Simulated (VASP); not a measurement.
Write the native input for VASP 6.6.1 that does the following.

```yaml
Task: single point
Functional: r2SCAN
Potentials_or_basis: VASP PAW PBE potentials, release 64 (Sn_d)
Cutoff: 520 eV
k_mesh: 16 × 16 × 16
Occupations: gaussian, width 0.1 eV
Spin: no spin polarisation
Dipole_correction: no
Further_INCAR_settings: ALGO = Normal; EDIFF = 1e-06; NBANDS = 13
```

Crystal: Sn.

```
Sn
1.0
    -1.76703    1.76757    2.17818
     1.76703   -1.76757    2.17818
     1.76703    1.76757   -2.17818
Sn
1
Direct
  0.00000 0.00000 0.00000
```

The input as run:

POSCAR

```
Sn
1.0
   -1.7670298812      1.7675719075      2.1781824903
    1.7670298812     -1.7675719075      2.1781824903
    1.7670298812      1.7675719075     -2.1781824903
Sn
1
Direct
    0.0000000000      0.0000000000      0.0000000000
```

INCAR.step1

```
SYSTEM = Sn
PREC = Accurate
ENCUT = 520
ISMEAR = 0
SIGMA = 0.1
LREAL = .FALSE.
LASPH = .TRUE.
NELM = 80
NBANDS = 13
GGA = PE
ALGO = Normal
EDIFF = 1E-4
LWAVE = .TRUE.
LCHARG = .FALSE.
```

INCAR.step2

```
SYSTEM = Sn
PREC = Accurate
ENCUT = 520
EDIFF = 1E-6
ISMEAR = 0
SIGMA = 0.1
LREAL = .FALSE.
LASPH = .TRUE.
NELM = 80
ALGO = Normal
ISIF = 2
LWAVE = .FALSE.
LCHARG = .TRUE.
METAGGA = R2SCAN
LMIXTAU = .TRUE.
LELF = .TRUE.
LVHAR = .TRUE.
NBANDS = 13
ISTART = 1
```

KPOINTS

```
Automatic mesh
0
G
  16 16 16
  0 0 0
```

Potentials or basis: VASP PAW PBE potentials, release 64 (Sn_d).

Command:

```console
$ cat potpaw_PBE.64/Sn_d/POTCAR > POTCAR
$ cp INCAR.step1 INCAR
$ mpirun -np 1 vasp_std > vasp.out
$ cp INCAR.step2 INCAR
$ mpirun -np 1 vasp_std > vasp.out
```

It gave:

```json
{
 "Pressure": "0.0 GPa",
 "Band gap on the k mesh": "zero (bands 7 and 8 overlap by 10.38 eV)"
}
```

Caveat: the PAW data sets were made with another functional, which shifts forces and pressure a little; spin-orbit coupling is left out, which moves the levels of the heavy elements.

Wall time 14 min on 1 thread of Intel(R) Xeon(R) Processor (Emerald Rapids), on a shared host, peak memory 0.33 GiB.
